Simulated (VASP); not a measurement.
Cu2O, 6 atoms in the cell. The structure is tetragonal, space group P4_2/nnm (No. 134). Conventional cell: a = 4.053 Å, b = 4.053 Å, c = 4.391 Å, α = 90.00°, β = 90.00°, γ = 90.00°. Cu (site symmetry 2/m) has 2 O at 1.81 Å within 2.4 Å. O (site symmetry -42m) has 4 Cu at 1.81 Å within 2.4 Å.  This cell differs from its parent crystal: strain -0.040 along x and y, +0.040 along z.

| Quantity | Value |
| --- | --- |
| Program | VASP 6.6.1 |
| Task | single point |
| Functional | PBEsol |
| Potentials or basis | VASP PAW PBE potentials, release 64 (Cu, O) |
| Cutoff | 520 eV |
| k mesh | 8 × 8 × 8 |
| Occupations | gaussian, width 0.05 eV |
| Spin | no spin polarisation |
| Dipole correction | no |
| Further INCAR settings | ALGO = Normal; EDIFF = 1e-07; NBANDS = 37 |

Potentials or basis: VASP PAW PBE potentials, release 64 (Cu, O).

The run is started by

```console
$ cat potpaw_PBE.64/Cu/POTCAR potpaw_PBE.64/O/POTCAR > POTCAR
$ mpirun -np 1 vasp_std > vasp.out
```

Hardware: 1 thread of Intel(R) Xeon(R) 6975P-C (Granite Rapids) (shared host).

Task: Estimate the wall time of this run.

Result: It took 87 s on 1 thread of Intel(R) Xeon(R) 6975P-C (Granite Rapids), on a shared host, peak memory 0.28 GiB. Counts: scf iterations 16, k points 75.
